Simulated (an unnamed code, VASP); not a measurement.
## Two plane-wave programs on GaSb

INCAR

```
SYSTEM = GaSb
ALGO     = Normal         ! electronic algorithm
EDIFF    = 1E-7           ! SCF threshold, eV
ENCUT    = 520            ! plane-wave cutoff, eV
ISIF     = 2              ! what is computed and relaxed
ISMEAR   = 0              ! smearing method
LASPH    = .TRUE.         ! aspherical terms in the spheres
LCHARG   = .TRUE.         ! write CHGCAR
LELF     = .TRUE.         ! ELF
LREAL    = .FALSE.        ! projectors in reciprocal space
LVHAR    = .TRUE.       
LWAVE    = .FALSE.        ! write WAVECAR
NBANDS   = 16             ! bands
NELM     = 100            ! most SCF steps
PREC     = Accurate       ! precision mode
SIGMA    = 0.15           ! smearing width, eV
```

The input KPOINTS:

```
k-points
0
G
  18 18 18
  0 0 0
```

File POSCAR:

```
GaSb
1.0
   -1.6011117343      2.3494217240      2.6294055863
    1.6011117343     -2.3494217240      2.6294055863
    1.6011117343      2.3494217240     -2.6294055863
Ga Sb
1 1
Direct
    0.0000000000      0.0000000000      0.0000000000
    0.5000000000      0.5000000000      0.0000000000
```

Input for the unnamed code:

```yaml
crystal:
  lattice:
    - [-1.6011117343, 2.349421724, 2.6294055863]
    - [1.6011117343, -2.349421724, 2.6294055863]
    - [1.6011117343, 2.349421724, -2.6294055863]
  atoms:
    - { symbol: Ga, position: [0.0, 0.0, 0.0] }
    - { symbol: Sb, position: [0.5, 0.5, 0.0] }
basis:
  ecutwfc: 420
kpoints:
  mp_grid: { grid: [18, 18, 18] }
hamiltonian:
  xc: lda
  pseudopotentials: { kind: paw, paw: { folder: soft_1 } }
scf:
  occupations: { method: gaussian, width: 0.15 }
output:
  forces: true
  stress: true
  eigenvalues: true
```

Change from the starting cell: volume 19.782 Å^3 an atom, stretch along a over the lengths across it, relative to the relaxed cell 1.0835.

Alike in both runs: task single point; functional LDA; k mesh 18 × 18 × 18; occupations gaussian, width 0.15 eV; no spin polarisation.

```csv
,VASP,unnamed code
version,VASP 6.6.1,unnamed code
potentials or method,"VASP PAW LDA potentials, release 64 (Ga_d, Sb), cutoff 520 eV","scalar-relativistic, plane waves, PAW"
valence electrons in the cell,18,28
```

|  | VASP | unnamed code | unnamed code less VASP |
| --- | --- | --- | --- |
| gap on the k mesh at the Fermi level (eV) | none | none | - |
| pressure (GPa) | 10.7 | 10.4 | -0.37 |
| traceless stress, the component that is largest in VASP (GPa) | 5.83 | 5.76 | -0.072 |

LDA's correlation is that of Perdew and Zunger in VASP and of Perdew and Wang (1992) in the unnamed code. A gap of «none» marks a metal or a gap that the smearing closes. VASP's potentials hold 18 valence electrons a cell and the unnamed code's 28, so a difference there can come from the potentials and not from the codes.

Spin-orbit coupling is off throughout.

Time and hardware:

|  | unnamed code | VASP |
| --- | --- | --- |
| wall time | 38 s | not given |
| run on | 2 threads | 1 core |
| processor | Arm Neoverse N1 | Intel Xeon 6975P-C (Granite Rapids) |
| launch command | `dft run input.yaml --threads 2 --pin off --max-ram 4096MiB --backend cpu --events-out ev --progress --plain --runs-dir out` | `mpirun -np 1 vasp_std > vasp.out` |

Each time is that of a single run on a host shared with other jobs, which can slow it. A run may also have computed things that aren't shown. The unnamed code was a development build.
